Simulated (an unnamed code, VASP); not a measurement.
**Two plane-wave programs on LiAlBW**

The input INCAR:

```
PREC = Accurate
ENCUT = 750
EDIFF = 1E-7
ISMEAR = 0
SIGMA = 0.1
LREAL = False
LASPH = True
NELM = 120
ALGO = Normal
ISIF = 3
LWAVE = False
LCHARG = False
GGA = PE
IBRION = 2
NSW = 100
EDIFFG = -0.01
GGA_COMPAT = False
NELMIN = 4
```

Contents of KPOINTS:

```
regular mesh
0
Gamma
  18 18 8
```

The input POSCAR:

```
LiAlBW
1.0
    3.0596303403      0.0000000000      0.0000000000
   -1.5298151701      2.6497176009      0.0000000000
    0.0000000000      0.0000000000      7.2005842704
Li Al B W
1 1 1 1
Direct
    0.6666666667      0.3333333333      0.7057068490
    0.3333333333      0.6666666667      0.0132507304
    0.0000000000      0.0000000000      0.2129544368
    0.3333333333      0.6666666667      0.3814740239
```

Input for the unnamed code:

```yaml
crystal:
  lattice:
    - [3.0596303403, 0.0, 0.0]
    - [-1.5298151701, 2.6497176009, 0.0]
    - [0.0, 0.0, 7.2005842704]
  atoms:
    - { symbol: Li, position: [0.6666666667, 0.3333333333, 0.705706849] }
    - { symbol: Al, position: [0.3333333333, 0.6666666667, 0.0132507304] }
    - { symbol: B, position: [0.0, 0.0, 0.2129544368] }
    - { symbol: W, position: [0.3333333333, 0.6666666667, 0.3814740239] }
basis:
  ecutwfc: 420
kpoints:
  mp_grid: { grid: [18, 18, 8] }
hamiltonian:
  xc: pbe
scf:
  occupations: { method: gaussian, width: 0.1 }
output:
  forces: true
  stress: true
  eigenvalues: true
relax:
  adjacent_minimum: "off"
  f_tol: 0.01
  max_steps: 80
  cell: { stress_tol: 0.05 }
```

Change from the starting cell: the structure that the rattled cell fell into.

Alike in both runs: task relaxation of cell and atoms; functional PBE; k mesh 18 × 18 × 8; occupations gaussian, width 0.1 eV; no spin polarisation.

|  | VASP | unnamed code |
| --- | --- | --- |
| version | VASP 6.6.1 | unnamed code |
| potentials or method | VASP PAW PBE potentials, release 64 (Li_sv, Al, B, W_sv), cutoff 750 eV | scalar-relativistic, plane waves, PAW |
| valence electrons in the cell | 23 | 23 |

The unnamed code gave:

| Item | Value |
| --- | --- |
| gap on the k mesh at the Fermi level, each at its own relaxed structure (eV) | none |
| relaxed volume (Å³/atom) | 14.60 |
| relaxed cell length with the largest relative difference (Å) | 7.219 |

**Question.** What did VASP give for the same quantities?

**Answer.** gap on the k mesh at the Fermi level, each at its own relaxed structure (eV): none; relaxed volume (Å³/atom): 14.60; relaxed cell length with the largest relative difference (Å): 7.215.

A gap of «none» marks a metal or a gap that the smearing closes.

Neither program's run includes spin-orbit coupling.

How long it took:

|  | unnamed code | VASP |
| --- | --- | --- |
| wall time | 257 s | not given |
| run on | 1 thread | 1 core |
| processor | Arm Neoverse N1 | Intel Xeon 8259CL |
| launch command | `dft run input.yaml --threads 1 --pin off --max-ram 2560MiB --backend cpu --events-out ev --progress --plain --runs-dir out` | `mpirun -np 1 vasp_std > vasp.out` |

Each time is that of a single run on a host shared with other jobs, which can slow it. The unnamed code's time covers its whole relaxation, of 5 steps. The unnamed code was a development build.
